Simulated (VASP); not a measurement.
# MoS2 in VASP: a series of runs, part 3 of 3

VASP 6.6.1. Earlier steps stand in the parts before.

## Step 4: Single point, PBE+D3(BJ), non-collinear spin, zero start, spin-orbit coupling

Input file INCAR:

```
  PREC = Accurate
  ENCUT = 520
  EDIFF = 1E-6
  ISMEAR = 0
  SIGMA = 0.02
  LREAL = F
  LASPH = T
  NELM = 150
  ALGO = Normal
  ISIF = 2
  LWAVE = F
  LCHARG = T
  MAGMOM = 0 0 0 0 0 0 0 0 0
  LORBIT = 11
  LSORBIT = T
  GGA_COMPAT = F
  LORBMOM = T
  LMAXMIX = 4
  LDIPOL = T
  IDIPOL = 3
  DIPOL = 0.5 0.5 0.500
  GGA = PE
  IVDW = 12
  LVHAR = T
  LVACPOTAV = T
  NBANDS = 39
```

Input file KPOINTS:

```
Automatic mesh
0
Gamma
  12 12 1
```

Input file POSCAR:

```
MoS2
1.0
    3.1542346165      0.0000000000      0.0000000000
   -1.5771173083      2.7316473074      0.0000000000
    0.0000000000      0.0000000000     32.2630186430
S Mo
2 1
Direct
    0.3333333333      0.6666666667      0.4514239391
    0.3333333333      0.6666666667      0.5485760609
    0.6666666667      0.3333333333      0.5000000000
```

Potentials or basis: VASP PAW PBE potentials, release 64 (S, Mo_sv).

The run is started by

```bash
$ cat potpaw_PBE.64/S/POTCAR potpaw_PBE.64/Mo_sv/POTCAR > POTCAR
$ mpirun -np 1 vasp_ncl > vasp.out
```

OUTCAR:

```text
PREC = Accurate
   ENCUT = 520
   EDIFF = 1E-6
   ISMEAR = 0
   LREAL = F
   LASPH = T
   NELM = 150
   ISIF = 2
   LORBIT = 11
   LSORBIT = T
   GGA = PE
   IVDW = 12
 IVDW          = 12

 ion  position               nearest neighbor table
   1  0.333  0.667  0.451-   3 2.40   3 2.40   3 2.40
   2  0.333  0.667  0.549-   3 2.40   3 2.40   3 2.40
   3  0.667  0.333  0.500-   1 2.40   2 2.40   1 2.40   2 2.40   1 2.40   2 2.40

  LATTYP: Found a hexagonal cell.
 ALAT       =     3.1542346165
 C/A-ratio  =    10.2284777658

  Lattice vectors:

 A1 = (   3.1542346165,   0.0000000000,   0.0000000000)
 A2 = (  -1.5771173083,   2.7316473074,   0.0000000000)
 A3 = (   0.0000000000,   0.0000000000,  32.2630186430)

Analysis of symmetry for initial positions (statically):
=====================================================================
 Subroutine PRICEL returns:
 Original cell was already a primitive cell.

 Routine SETGRP: Setting up the symmetry group for a
 hexagonal supercell.

 Subroutine GETGRP returns: Found 12 space group operations
 (whereof 12 operations were pure point group operations)
 out of a pool of 24 trial point group operations.

The static configuration has the point symmetry D_3h.

Analysis of symmetry for dynamics (positions and initial velocities):
=====================================================================
 Subroutine PRICEL returns:
 Original cell was already a primitive cell.

 Routine SETGRP: Setting up the symmetry group for a
 hexagonal supercell.

 Subroutine GETGRP returns: Found 12 space group operations
 (whereof 12 operations were pure point group operations)
 out of a pool of 24 trial point group operations.

The dynamic configuration has the point symmetry D_3h.

Analysis of structural, dynamic, and magnetic symmetry:
=====================================================================
 Subroutine PRICEL returns:
 Original cell was already a primitive cell.

 Routine SETGRP: Setting up the symmetry group for a
 hexagonal supercell.

 Subroutine GETGRP returns: Found 12 space group operations
 (whereof 12 operations were pure point group operations)
 out of a pool of 24 trial point group operations.

The overall configuration has the point symmetry D_3h.

 Subroutine INISYM returns: Found 12 space group operations
 (whereof 12 operations are pure point group operations),
 and found     1 'primitive' translations

----------------------------------------------------------------------------------------

                                     Primitive cell

  volume of cell :     277.9864

  direct lattice vectors                    reciprocal lattice vectors
     3.154234617  0.000000000  0.000000000     0.317034121  0.183039735  0.000000000
    -1.577117308  2.731647307  0.000000000     0.000000000  0.366079471  0.000000000
     0.000000000  0.000000000 32.263018643     0.000000000  0.000000000  0.030995240

  length of vectors
     3.154234617  3.154234617 32.263018643     0.366079471  0.366079471  0.030995240

[... 1137 lines left out ...]

 E8    (eV) :    -0.4144

  FORCE on cell =-STRESS in cart. coord.  units (eV):
  Direction    XX          YY          ZZ          XY          YZ          ZX
  --------------------------------------------------------------------------------------
  -------------------------------------------------------------------------------------
  Total      -0.03412    -0.03412    -0.04710     0.00000     0.00000     0.00000
  in kB      -0.19665    -0.19665    -0.27146     0.00000     0.00000     0.00000
  external pressure =       -0.22 kB  Pullay stress =        0.00 kB

 VOLUME and BASIS-vectors are now :
 -----------------------------------------------------------------------------
  energy-cutoff  :      520.00
  volume of cell :      277.99
      direct lattice vectors                 reciprocal lattice vectors
     3.154234617  0.000000000  0.000000000     0.317034121  0.183039735  0.000000000
    -1.577117308  2.731647307  0.000000000     0.000000000  0.366079471  0.000000000
     0.000000000  0.000000000 32.263018643     0.000000000  0.000000000  0.030995240

 POSITION                                       TOTAL-FORCE (eV/Angst)
 -----------------------------------------------------------------------------------
     -0.00000      1.82110     14.56430        -0.000000      0.000000      0.006851
     -0.00000      1.82110     17.69872         0.000000      0.000000     -0.006851
      1.57712      0.91055     16.13151        -0.000000      0.000000      0.000000
 -----------------------------------------------------------------------------------
    total drift:                               -0.000000      0.000000      0.000000

  FREE ENERGIE OF THE ION-ELECTRON SYSTEM (eV)
  ---------------------------------------------------
  free  energy   TOTEN  =       -22.8993909318 eV

  energy  without entropy=      -22.8993909318  energy(sigma->0) =      -22.89939093

 vacuum level on the upper side and lower side of the slab         2.450         2.450

 orbital moment (x)

 # of ion     p       d       tot
 ----------------------------------------
  1        -0.000   0.000  -0.000
  2        -0.000   0.000  -0.000
  3         0.000   0.000   0.000
 ----------------------------------------
           -0.000   0.000  -0.000

 orbital moment (y)

 # of ion     p       d       tot
 ----------------------------------------
  1         0.000   0.000   0.000
  2        -0.000   0.000  -0.000
  3        -0.000   0.000   0.000
 ----------------------------------------
            0.000   0.000   0.000

 orbital moment (z)

 # of ion     p       d       tot
 ----------------------------------------
  1         0.000   0.000   0.000
  2         0.000   0.000   0.000
  3         0.000  -0.000  -0.000
 ----------------------------------------
            0.000  -0.000  -0.000

 Spin-Orbit-Coupling matrix elements

 Ion:    1  E_soc:     -0.0022429
 l=   1
     0.0000000    -0.0003593    -0.0004028
    -0.0003593     0.0000000    -0.0003593
    -0.0004028    -0.0003593     0.0000000
 l=   2
     0.0000000     0.0000000     0.0000000     0.0000000     0.0000000
     0.0000000     0.0000000     0.0000000     0.0000000     0.0000000
     0.0000000     0.0000000     0.0000000     0.0000000     0.0000000
     0.0000000     0.0000000     0.0000000     0.0000000     0.0000000
     0.0000000     0.0000000     0.0000000     0.0000000     0.0000000
 l=   3
     0.0000000     0.0000000     0.0000000     0.0000000     0.0000000     0.0000000     0.0000000
     0.0000000     0.0000000     0.0000000     0.0000000     0.0000000     0.0000000     0.0000000
     0.0000000     0.0000000     0.0000000     0.0000000     0.0000000     0.0000000     0.0000000
     0.0000000     0.0000000     0.0000000     0.0000000     0.0000000     0.0000000     0.0000000
[... 29 lines left out ...]
 l=   2
     0.0000000    -0.0004784     0.0000000    -0.0004784    -0.0021633
    -0.0004784     0.0000000    -0.0015520    -0.0004042    -0.0004784
     0.0000000    -0.0015520     0.0000000    -0.0015520     0.0000000
    -0.0004784    -0.0004042    -0.0015520     0.0000000    -0.0004784
    -0.0021633    -0.0004784     0.0000000    -0.0004784     0.0000000
 l=   3
     0.0000000     0.0000000     0.0000000     0.0000000     0.0000000     0.0000000     0.0000000
     0.0000000     0.0000000     0.0000000     0.0000000     0.0000000     0.0000000     0.0000000
     0.0000000     0.0000000     0.0000000     0.0000000     0.0000000     0.0000000     0.0000000
     0.0000000     0.0000000     0.0000000     0.0000000     0.0000000     0.0000000     0.0000000
     0.0000000     0.0000000     0.0000000     0.0000000     0.0000000     0.0000000     0.0000000
     0.0000000     0.0000000     0.0000000     0.0000000     0.0000000     0.0000000     0.0000000
     0.0000000     0.0000000     0.0000000     0.0000000     0.0000000     0.0000000     0.0000000

 total charge

# of ion       s       p       d       tot
------------------------------------------
    1        1.363   2.343   0.000   3.707
    2        1.363   2.343   0.000   3.707
    3        2.292   6.226   3.955  12.473
--------------------------------------------------
tot          5.019  10.912   3.955  19.886

 magnetization (x)

# of ion       s       p       d       tot
------------------------------------------
    1       -0.000  -0.000   0.000  -0.000
    2        0.000  -0.000   0.000  -0.000
    3        0.000  -0.000   0.000   0.000
--------------------------------------------------
tot          0.000  -0.000   0.000  -0.000

 magnetization (y)

# of ion       s       p       d       tot
------------------------------------------
    1        0.000   0.000   0.000   0.000
    2        0.000   0.000   0.000   0.000
    3        0.000  -0.000  -0.000  -0.000
--------------------------------------------------
tot          0.000  -0.000  -0.000   0.000

 magnetization (z)

# of ion       s       p       d       tot
------------------------------------------
    1       -0.000  -0.000   0.000  -0.000
    2       -0.000  -0.000   0.000  -0.000
    3        0.000  -0.000  -0.000  -0.000
--------------------------------------------------
tot         -0.000  -0.000  -0.000  -0.000
```

OSZICAR:

```text
N       E                     dE             d eps       ncg     rms          rms(c)
DAV:   1     0.216337860468E+03    0.21634E+03   -0.11843E+04  3010   0.994E+02
DAV:   2    -0.345492083050E+00   -0.21668E+03   -0.20693E+03  3487   0.238E+02
DAV:   3    -0.228936118641E+02   -0.22548E+02   -0.22333E+02  3196   0.717E+01
[... 16 lines left out ...]
DAV:  20    -0.219420804762E+02   -0.24790E-04   -0.49162E-07  2109   0.317E-03    0.288E-03
DAV:  21    -0.219420876418E+02   -0.71656E-05   -0.27161E-07  2250   0.150E-03    0.130E-03
DAV:  22    -0.219420916768E+02   -0.40350E-05   -0.95263E-08  2042   0.143E-03    0.177E-04
DAV:  23    -0.219420940420E+02   -0.23652E-05   -0.47029E-08  1858   0.641E-04    0.161E-04
DAV:  24    -0.219420947001E+02   -0.65819E-06   -0.51395E-09  1693   0.276E-04
   1 F= -.22899391E+02 E0= -.22899391E+02  d E =-.276406E-65  mag=     0.0000     0.0000     0.0000
```

Wall time 12 min (1 thread of AMD EPYC 9R45 (Zen 5), shared host); peak memory 1.1 GiB.

What came out:

| Property | Result |
| --- | --- |
| Free energy | -22.8994 eV |
| Largest force | 0.007 eV/Å |
| Net moment | 0.00 μB per cell |
| Valence electrons inside the program's atomic spheres | S 3.71; Mo 12.47 |
| Dispersion energy per atom | -0.319 eV |
| Work function of the upper face | 5.58 eV |
| Work function of the lower face | 5.58 eV |

Forces on the atoms (eV/Å):
```
S    0.000  0.000  0.007
S    0.000  0.000 -0.007
Mo   0.000  0.000  0.000
```

Moments on the atoms (μB; x, y, z):
```
S   0.00 0.00 0.00
S   0.00 0.00 0.00
Mo  0.00 0.00 0.00
```
